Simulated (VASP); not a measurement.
Here is a VASP 6.6.1 calculation.

File INCAR:

```
ALGO = Normal
DIPOL = 0.5 0.5 0.500
EDIFF = 1E-6
ENCUT = 400
GGA = PE
GGA_COMPAT = F
IDIPOL = 3
ISIF = 2
ISMEAR = 0
IVDW = 12
LASPH = T
LCHARG = F
LDIPOL = T
LREAL = F
LWAVE = F
NBANDS = 20
NELM = 120
NELMDL = -8
PREC = Accurate
SIGMA = 0.02
```

KPOINTS

```
k-points
0
Gamma
  18 18 1
```

Contents of POSCAR:

```
SnS2
1.0
    3.5813600629      0.0000000000      0.0000000000
   -1.7906800315      3.1015487946      0.0000000000
    0.0000000000      0.0000000000     32.0000000000
Sn S
1 2
Direct
    0.0000000000      0.0000000000      0.5000000000
    0.3333333333      0.6666666667      0.5504391667
    0.3333333333      0.6666666667      0.4495608333
```

Potentials or basis: VASP PAW PBE potentials, release 64 (Sn_d, S).

Run with:

```sh
$ cat potpaw_PBE.64/Sn_d/POTCAR potpaw_PBE.64/S/POTCAR > POTCAR
$ mpirun -np 1 vasp_std > vasp.out
```

Task: What does it give for the band gap on the k mesh?

Result: 0.78 eV (least direct gap 1.14 eV).

Task: Estimate the dispersion energy per atom.

Result: -0.235 eV.

Task: Predict the largest force.

Result: 0.010 eV/Å.

Forces on the atoms (eV/Å):
```
Sn   0.000  0.000  0.000
S    0.000  0.000 -0.010
S    0.000  0.000  0.010
```

Caveat: semilocal functionals underestimate gaps, and a narrow one can read as zero; spin-orbit coupling is left out, which moves the levels of the heavy elements.

Run time: the PBE+D3(BJ) single point behind this (3 atoms in its input) needed 6 min (wall time) on one MPI rank of Intel Xeon 8259CL. The host was shared with other jobs, which can slow a run.
